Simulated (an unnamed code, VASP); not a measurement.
# Two plane-wave programs on ZnSe

INCAR

```
ALGO = Normal
EDIFF = 1E-7
ENCUT = 520
ISIF = 2
ISMEAR = 0
LASPH = True
LCHARG = False
LREAL = False
LWAVE = False
NBANDS = 26
NELM = 100
PREC = Accurate
SIGMA = 0.05
```

Contents of KPOINTS:

```
k-points
0
Gamma
  8 8 6
```

POSCAR

```
ZnSe
1.0
    3.8630000000      0.0000000000      0.0000000000
    0.0000000000      3.8630000000      0.0000000000
    0.0000000000      0.0000000000      5.5715000000
Zn Se
2 2
Direct
    0.0000000000      0.0000000000      0.0000000000
    0.5000000000      0.5000000000      0.0000000000
    0.0000000000      0.5000000000      0.2797006019
    0.5000000000      0.0000000000      0.7202993981
```

Input for the unnamed code:

```yaml
crystal:
  lattice:
    - [3.863, 0.0, 0.0]
    - [0.0, 3.863, 0.0]
    - [0.0, 0.0, 5.5715]
  atoms:
    - { symbol: Zn, position: [0.0, 0.0, 0.0] }
    - { symbol: Zn, position: [0.5, 0.5, 0.0] }
    - { symbol: Se, position: [0.0, 0.5, 0.2797006019] }
    - { symbol: Se, position: [0.5, 0.0, 0.7202993981] }
basis:
  ecutwfc: 520.0
kpoints:
  mp_grid: { grid: [8, 8, 6] }
hamiltonian:
  xc: lda
  pseudopotentials: { kind: paw, paw: { folder: soft_1 } }
scf:
  occupations: { method: gaussian, width: 0.05 }
output:
  forces: true
  stress: true
  eigenvalues: true
```

Alike in both runs: task single point; functional LDA; k mesh 8 × 8 × 6; occupations gaussian, width 0.05 eV; no spin polarisation.

|  | VASP | unnamed code |
| --- | --- | --- |
| version | VASP 6.6.1 | unnamed code |
| potentials or method | VASP PAW LDA potentials, release 64 (Zn, Se), cutoff 520 eV | scalar-relativistic, plane waves, PAW |
| valence electrons in the cell | 36 | 56 |

|  | VASP | unnamed code | unnamed code less VASP |
| --- | --- | --- | --- |
| gap on the k mesh at the Fermi level (eV) | 1.47 | 1.44 | -0.029 |
| least direct gap on the mesh (eV) | 1.47 | 1.44 | -0.029 |
| pressure (GPa) | 0.8 | 0.4 | -0.44 |
| traceless stress, the component that is largest in VASP (GPa) | -2.66 | -2.65 | +0.004 |
| rms of the force components (eV/Å) | 0.117 | 0.145 | +0.0278 |

LDA's correlation is that of Perdew and Zunger in VASP and of Perdew and Wang (1992) in the unnamed code. Atom by atom the forces differ by 0.028 eV/Å (rms over components). VASP's potentials hold 36 valence electrons a cell and the unnamed code's 56, so a difference there can come from the potentials and not from the codes.

Run times:

- unnamed code: 29 s of wall time on 1 thread of an Arm Neoverse N1, started by `dft run input.yaml --threads 1 --pin off --max-ram 2048MiB --backend cpu --events-out ev --progress --plain --runs-dir out`.

Each run was timed once on a shared host, so it is rough. A run may also have computed things that aren't shown. The unnamed code was a development build. These times show the scale of the cost.
